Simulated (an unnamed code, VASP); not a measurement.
**V4SiSe8: VASP beside the unnamed code**

Contents of INCAR:

```
SYSTEM = V4SiSe8
ALGO = Normal ; EDIFF = 1E-6
ENCUT = 520 ; GGA = PS
ISIF = 2 ; ISMEAR = -1
LASPH = .True. ; LCHARG = .False.
LREAL = .False. ; LWAVE = .False.
NBANDS = 64 ; NELM = 60
PREC = Accurate ; SIGMA = 0.1352
```

KPOINTS

```
k-points
0
Gamma
  6 6 6
  0 0 0
```

POSCAR

```
V4SiSe8
1.0
    0.0000000000      5.0364630000      5.0364630000
    5.0364630000      0.0000000000      5.0364630000
    5.0364630000      5.0364630000      0.0000000000
Si V Se
1 4 8
Direct
    0.0000000000      0.0000000000      0.0000000000
    0.6034000000      0.6034000000      0.6034000000
    0.1898000000      0.6034000000      0.6034000000
    0.6034000000      0.6034000000      0.1898000000
    0.6034000000      0.1898000000      0.6034000000
    0.3678000000      0.3678000000      0.3678000000
    0.8966000000      0.3678000000      0.3678000000
    0.3678000000      0.3678000000      0.8966000000
    0.3678000000      0.8966000000      0.3678000000
    0.8637000000      0.8637000000      0.8637000000
    0.4089000000      0.8637000000      0.8637000000
    0.8637000000      0.8637000000      0.4089000000
    0.8637000000      0.4089000000      0.8637000000
```

Input for the unnamed code:

```yaml
crystal:
  lattice:
    - [0.0, 5.036463, 5.036463]
    - [5.036463, 0.0, 5.036463]
    - [5.036463, 5.036463, 0.0]
  atoms:
    - { symbol: Si, position: [0.0, 0.0, 0.0] }
    - { symbol: V, position: [0.6034, 0.6034, 0.6034] }
    - { symbol: V, position: [0.1898, 0.6034, 0.6034] }
    - { symbol: V, position: [0.6034, 0.6034, 0.1898] }
    - { symbol: V, position: [0.6034, 0.1898, 0.6034] }
    - { symbol: Se, position: [0.3678, 0.3678, 0.3678] }
    - { symbol: Se, position: [0.8966, 0.3678, 0.3678] }
    - { symbol: Se, position: [0.3678, 0.3678, 0.8966] }
    - { symbol: Se, position: [0.3678, 0.8966, 0.3678] }
    - { symbol: Se, position: [0.8637, 0.8637, 0.8637] }
    - { symbol: Se, position: [0.4089, 0.8637, 0.8637] }
    - { symbol: Se, position: [0.8637, 0.8637, 0.4089] }
    - { symbol: Se, position: [0.8637, 0.4089, 0.8637] }
  symmetry: { tolerance: 0.0003 }
kpoints:
  mp_grid: { grid: [6, 6, 6], shift: [0, 0, 0] }
  band_path:
    path:
      - [-0.375, 0.0, 0.375]
      - [0.0, 0.0, 0.0]
      - [0.0, 0.0, 0.5]
      - [-0.5, -0.25, 0.25]
      - [-0.5, -0.5, 0.0]
    npoints: 13
magnetization:
  spin_polarized: false
scf:
  occupations: { method: fermi_dirac, width: 0.1352 }
  lower_state_search: "off"
  max_iter: 200
hamiltonian:
  pseudopotentials: { kind: paw }
  xc: pbesol
basis:
  ecutwfc: 420
  fft_grid_basis: typed
output:
  forces: true
  stress: true
  eigenvalues: true
  bader: true
  populations: true
  elf: true
  write_potential: true
  volumetric_format: npy
  dos:
    e_range: [-12, 8]
    de: 0.05
    projected: { site_lists: { Se: [Se], Si: [Si], V: [V] } }
checkpoint:
  read: saved_state
```

Alike in both runs: task single point; functional PBEsol; k mesh 6 × 6 × 6; occupations fermi-dirac, width 0.1352 eV; no spin polarisation.

|  | VASP | unnamed code |
| --- | --- | --- |
| version | VASP 6.6.1 | unnamed code |
| potentials or method | VASP PAW PBE potentials, release 64 (Si, V_sv, Se) | PAW plane waves |
| plane-wave cutoff (eV) | 520 | 420 |
| valence electrons in the cell | 104 | 184 |

VASP gave:

| Quantity | Value |
| --- | --- |
| pressure (GPa) | -3.2 |
| rms of the force components (eV/Å) | 0.265 |

Task: What did the unnamed code give for the same quantities?

Result: Pressure (GPa): -3.4; rms of the force components (eV/Å): 0.274.

VASP's potentials were made for PBE, not for PBEsol. Atom by atom the forces differ by 0.014 eV/Å (rms over components). With one functional, cell and mesh, what is left measures potentials, basis and numerics. VASP's potentials hold 104 valence electrons a cell and the unnamed code's 184, so a difference there can come from the potentials and not from the codes.
